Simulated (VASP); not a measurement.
Input of a VASP 6.6.1 run:

File INCAR:

```
PREC     = Accurate       # precision mode
ENCUT    = 500            # plane-wave cutoff, eV
EDIFF    = 1E-6           # SCF threshold, eV
ISMEAR   = 0              # smearing method
SIGMA    = 0.02           # smearing width, eV
LREAL    = False          # projectors in reciprocal space
LASPH    = True           # aspherical terms in the spheres
NELM     = 120            # most SCF steps
ALGO     = Normal         # electronic algorithm
ISIF     = 2              # what is computed and relaxed
LWAVE    = False          # write WAVECAR
LCHARG   = False          # write CHGCAR
GGA      = PE             # functional
NBANDS   = 16             # bands
GGA_COMPAT= False
```

File KPOINTS:

```
regular mesh
0
Gamma
  10 10 10
```

File POSCAR:

```
GaAs
1.0
   -0.0159225464      2.8599767219      2.8812081692
    2.8599767219     -0.0159225464      2.8812081692
    2.8440541755      2.8440541755      0.0000000000
Ga As
1 1
Direct
   -0.0007293216     -0.0007293216      0.0007293216
    0.2507293216      0.2507293216      0.2492706784
```

Potentials or basis: VASP PAW PBE potentials, release 64 (Ga_d, As).

The run is started by

```bash
$ cat potpaw_PBE.64/Ga_d/POTCAR potpaw_PBE.64/As/POTCAR > POTCAR
$ mpirun -np 1 vasp_std > vasp.out
```

Question: Estimate the pressure.

Answer: 0.5 GPa.

Question: What does it give for the band gap on the k mesh?

Answer: 0.15 eV.

Stress tensor (GPa, compression positive):
```
0.66 0.58 0.00
0.58 0.66 0.00
0.00 0.00 0.22
```

Caveat: the cell differs from its parent crystal (strained cell); semilocal functionals underestimate gaps, and a narrow one can read as zero.

Run time: the PBE single point behind this (2 atoms in its input) took 1.7 min on one MPI rank of Intel Xeon 8481C. The host was shared with other jobs.
